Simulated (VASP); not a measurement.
Crystal: MnO.

```
CELL_PARAMETERS angstrom
0.00000 2.22200 2.22200
2.22200 0.00000 2.22200
2.22200 2.22200 0.00000
ATOMIC_POSITIONS crystal
Mn 0.00000 0.00000 0.00000
O 0.50000 0.50000 0.50000
```

Base run:

* Program: VASP 6.6.1
* Functional: PBE
* Potentials or basis: VASP PAW PBE potentials, release 64 (Mn_pv, O)
* Cutoff: 600 eV
* k mesh: 8 × 8 × 8
* Occupations: fermi-dirac, width 0.05 eV
* Spin: no spin polarisation

Its results: pressure -33.6 GPa.

Q: The run is repeated on the same cell with these changes: occupations from fermi-dirac, width 0.05 eV to tetrahedron. What comes out?

A: Pressure -34.3 GPa.

Caveats: an odd number of electrons without spin polarisation forces a metal; a magnetic or distorted state may lie lower; the run has no spin polarisation; tetrahedron occupations give inexact forces and stress in metals (some runs).

Timing: of two timed runs behind this (PBE single point; inputs of 2 atoms), the shorter took 26 s of wall time and the longer 33 s, on one MPI rank of AMD EPYC 7R43 (Zen 3). Launch command: `mpirun -np 1 vasp_std > vasp.out`. The hosts were shared with other jobs.
